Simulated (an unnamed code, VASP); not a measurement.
**One calculation of Pb, two programs**

The input POSCAR:

```
Pb
1.0
    0.0000000000      3.2858725824      3.2858725824
    3.2858725824      0.0000000000      3.2858725824
    3.2858725824      3.2858725824      0.0000000000
Pb
2
Direct
    0.5000000000      0.5000000000      0.5000000000
    0.7500000000      0.7500000000      0.7500000000
```

Contents of INCAR.step1:

```
PREC = Accurate
ENCUT = 550
ISMEAR = 0
SIGMA = 0.1
LREAL = F
LASPH = T
NELM = 120
GGA = PE
ALGO = Normal
EDIFF = 1E-5
LWAVE = T
LCHARG = F
GGA_COMPAT = F
IBRION = 2
ISIF = 3
EDIFFG = -0.005
NELMIN = 4
NSW = 100
```

The input INCAR.step2:

```
PREC = Accurate
ENCUT = 550
EDIFF = 1E-7
ISMEAR = 0
SIGMA = 0.1
LREAL = F
LASPH = T
NELM = 120
ALGO = Normal
ISIF = 3
LWAVE = F
LCHARG = F
METAGGA = R2SCAN
LMIXTAU = T
IBRION = 2
NSW = 90
EDIFFG = -0.04
ISTART = 1
GGA_COMPAT = F
NELMIN = 4
```

The input KPOINTS:

```
regular mesh
0
Gamma
  4 4 4
```

Input for the unnamed code:

```yaml
crystal:
  lattice:
    - [0.0, 3.2858725824, 3.2858725824]
    - [3.2858725824, 0.0, 3.2858725824]
    - [3.2858725824, 3.2858725824, 0.0]
  atoms:
    - { symbol: Pb, position: [0.5, 0.5, 0.5] }
    - { symbol: Pb, position: [0.75, 0.75, 0.75] }
basis:
  ecutwfc: 500
kpoints:
  mp_grid: { grid: [4, 4, 4] }
hamiltonian:
  xc: r2scan
scf:
  occupations: { method: gaussian, width: 0.1 }
  lower_state_search: "off"
output:
  forces: true
  stress: true
  eigenvalues: true
relax:
  adjacent_minimum: "off"
  f_tol: 0.04
  max_steps: 70
  cell: { stress_tol: 0.4 }
```

Alike in both runs: task relaxation of cell and atoms; functional r2SCAN; k mesh 4 × 4 × 4; occupations gaussian, width 0.1 eV; no spin polarisation.

```csv
,VASP,unnamed code
version,VASP 6.6.1,unnamed code
potentials or method,"VASP PAW PBE potentials, release 64 (Pb_d)","scalar-relativistic, plane waves, PAW"
plane-wave cutoff (eV),550,500
valence electrons in the cell,28,28
```

```csv
,VASP,unnamed code,unnamed code less VASP
"gap on the k mesh at the Fermi level, each at its own relaxed structure (eV)",none,none,-
relaxed volume (Å³/atom),42.97,43.03,+0.056
relaxed length of the cell vector where the two differ most in proportion (Å),4.954,4.956,+0.0021
```

VASP's potentials were made for PBE, not for r2SCAN. A gap of «none» marks a metal or a gap that the smearing closes.

The k mesh is coarse, so the values compare programs but aren't converged. Spin-orbit coupling is off throughout. Noted on VASP's run: the volume moved by over 15 %.
